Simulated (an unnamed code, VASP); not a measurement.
**One calculation of BaF2, two programs**

```
Ba F
1.0
     0.00000    2.87530    2.87530
     2.87530    0.00000    2.87530
     2.87530    2.87530    0.00000
Ba F
1 2
Direct
  0.00000 0.00000 0.00000
  0.25000 0.25000 0.25000
  0.75000 0.75000 0.75000
```

Alike in both runs: task single point; functional PBE; k mesh 6 × 6 × 6; occupations gaussian, width 0.1 eV; no spin polarisation.

|  | VASP | unnamed code |
| --- | --- | --- |
| version | VASP 6.6.1 | unnamed code |
| potentials or method | VASP PAW PBE potentials, release 64 (Ba_sv, F_h), cutoff 1350 eV | scalar-relativistic, plane waves, PAW |
| valence electrons in the cell | 24 | 24 |

|  | VASP | unnamed code | unnamed code less VASP |
| --- | --- | --- | --- |
| gap on the k mesh at the Fermi level (eV) | 7.52 | 7.61 | +0.091 |
| least direct gap on the mesh (eV) | 7.61 | 7.69 | +0.077 |
| pressure (GPa) | 26.9 | 24.1 | -2.79 |

The functional is the same, so the differences come from potentials, cutoffs and numerics.

Spin-orbit coupling is off throughout.

Run times:

- unnamed code: 1 s of wall time on 1 thread of an Intel Xeon Platinum 8375C (Ice Lake), started by `dft run input.yaml --threads 1 --pin off --max-ram 1331MiB --backend cpu --events-out ev --progress --plain --runs-dir out`.

Each time is that of a single run on a host shared with other jobs, which can slow it. A run may also have computed things that aren't shown. The unnamed code was a development build. These times show the scale of the cost.
